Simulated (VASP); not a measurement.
A run of VASP 6.6.1 is set up as follows.

File INCAR:

```
PREC = Accurate ; ENCUT = 520
EDIFF = 1E-7 ; ISMEAR = 0
SIGMA = 0.1 ; LREAL = F
LASPH = T ; NELM = 100
ALGO = Normal ; ISIF = 2
LWAVE = F ; LCHARG = F
GGA = PE ; NBANDS = 29
```

The input KPOINTS:

```
regular mesh
0
Gamma
  6 6 4
```

The input POSCAR:

```
Sc2Si3Se
1.0
    5.2058305767      0.0000000000      0.0000000000
   -2.6029152884      4.5083815272      0.0000000000
    0.0000000000      0.0000000000      4.8228980229
Sc Si Se
2 3 1
Direct
    0.6666666667      0.3333333333      0.4441931940
    0.3333333333      0.6666666667      0.4441931940
    0.0000000000      0.5000000000      0.9441139218
    0.5000000000      0.0000000000      0.9441139218
    0.5000000000      0.5000000000      0.9441139218
    0.0000000000      0.0000000000      0.4492667565
```

Potentials or basis: VASP PAW PBE potentials, release 64 (Sc_sv, Si, Se).

The run is started by

```sh
$ cat potpaw_PBE.64/Sc_sv/POTCAR potpaw_PBE.64/Si/POTCAR potpaw_PBE.64/Se/POTCAR > POTCAR
$ mpirun -np 1 vasp_std > vasp.out
```

Problem. Predict the largest force.

Solution. 0.026 eV/Å.

Problem. Predict the pressure.

Solution. 0.1 GPa.

Problem. Predict the band gap on the k mesh.

Solution. Zero (bands 20 and 21 overlap by 1.02 eV).

Forces on the atoms (eV/Å):
```
Sc   0.000  0.000 -0.002
Sc   0.000  0.000 -0.002
Si   0.000  0.000  0.010
Si   0.000  0.000  0.010
Si   0.000  0.000  0.010
Se   0.000  0.000 -0.026
```

Run time: the PBE single point behind this (6 atoms in its input) took 2.3 min of wall time on one MPI rank of Intel Xeon 8259CL. The host was shared with other jobs, which can slow a run.
